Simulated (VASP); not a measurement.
Crystal: Te2As.

```
CELL_PARAMETERS angstrom
4.32585 0.00000 0.00000
-2.16292 3.74630 0.00000
0.00000 0.00000 5.80641
ATOMIC_POSITIONS crystal
Te 0.33333 0.66667 0.25000
Te 0.66667 0.33333 0.75000
As 0.00000 0.00000 0.00000
```

The cell was generated, and may not be a known phase.

```yaml
Program: VASP 6.6.1
Task: relaxation of cell and atoms
Functional: PBE
Potentials_or_basis: VASP PAW PBE potentials, release 64 (Te, As)
Cutoff: 500 eV
k_mesh: 5 × 5 × 4
Occupations: gaussian, width 0.2 eV
Spin: no spin polarisation
```

At the start: pressure -0.3 GPa; volume 31.37 Å³/atom.

How do energy, volume and symmetry change on relaxing?

Over 8 steps the energy falls by 105.9 meV/atom and the volume is 28.43 Å³/atom (-9.4 %); space group P-3m1 (No. 164, to 0.1 Å) before and after.

The path:
```csv
step,energy change (eV),largest force (eV/Å),pressure (GPa),volume (Å³)
1,0.0000,0.7659,-0.30,94.10
2,-0.0699,0.6708,-0.78,93.29
3,-0.2356,0.3592,-1.63,90.75
4,-0.2455,0.5667,-0.64,85.18
5,-0.3027,0.0720,-1.52,88.32
6,-0.3067,0.0196,-1.44,87.70
7,-0.2462,0.0308,4.33,79.61
8,-0.3177,0.0025,-0.05,85.30
```

Final structure:
```cif
data_structure
_symmetry_space_group_name_H-M 'P 1'
_symmetry_Int_Tables_number 1
_cell_length_a 4.3972
_cell_length_b 4.3972
_cell_length_c 5.0939
_cell_angle_alpha 90.000
_cell_angle_beta 90.000
_cell_angle_gamma 120.000
_cell_volume 85.30
loop_
_atom_site_label
_atom_site_type_symbol
_atom_site_fract_x
_atom_site_fract_y
_atom_site_fract_z
_atom_site_occupancy
Te1 Te 0.33333 0.66667 0.29820 1
Te2 Te 0.66667 0.33333 0.70180 1
As1 As 0.00000 0.00000 0.00000 1
```

Caveat: the highest band is partly filled, so the run has too few bands.

Cost: the PBE cell relaxation behind this (3 atoms in its input) needed 1.9 min of wall time on one MPI rank of Intel Xeon 8481C. Launch command: `mpirun -np 1 vasp_std > vasp.out`. The host was shared with other jobs, which can slow a run.
